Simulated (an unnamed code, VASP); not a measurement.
**One calculation of Pt, two programs**

```
Pt
1.0
     0.00000    1.96998    1.96998
     1.96998    0.00000    1.96998
     1.96998    1.96998    0.00000
Pt
1
Direct
  0.00000 0.00000 0.00000
```

Alike in both runs: functional r2SCAN; k mesh 18 × 18 × 18; occupations gaussian, width 0.1 eV; no spin polarisation.

The unnamed code relaxed the structure, and its values are those at the end. VASP's run is a single point on that final structure, the one shown.

|  | VASP | unnamed code |
| --- | --- | --- |
| version | VASP 6.6.1 | unnamed code |
| potentials or method | VASP PAW PBE potentials, release 64 (Pt) | scalar-relativistic, plane waves, PAW |
| plane-wave cutoff (eV) | 520 | 500 |
| valence electrons in the cell | 10 | 18 |

```tsv
	VASP	unnamed code	unnamed code less VASP
gap on the k mesh at the Fermi level (eV)	none	none	-
pressure (GPa)	0.7	0.0	-0.75
```

VASP's potentials were made for PBE, not for r2SCAN. A gap of «none» marks a metal or a gap that the smearing closes. With one functional, cell and mesh, what is left measures potentials, basis and numerics. VASP's potentials hold 10 valence electrons a cell and the unnamed code's 18, so a difference there can come from the potentials and not from the codes.

Spin-orbit coupling is off throughout.

Run times:

|  | unnamed code | VASP |
| --- | --- | --- |
| wall time | 7.1 s | not given |
| run on | 4 threads | 1 core |
| processor | Intel Xeon Platinum 8259CL (Skylake/Cascade Lake) | Intel Xeon Platinum 8488C (Sapphire Rapids) |
| launch command | `dft run input.yaml --threads 4 --pin off --max-ram 10240MiB --backend cpu --events-out ev --progress --plain --runs-dir out` | `mpirun -np 1 vasp_std > vasp.out` |

Each time is that of a single run on a host shared with other jobs, which can slow it. The unnamed code's time covers its whole relaxation, of 4 steps. The unnamed code was a development build. These times show the scale of the cost.
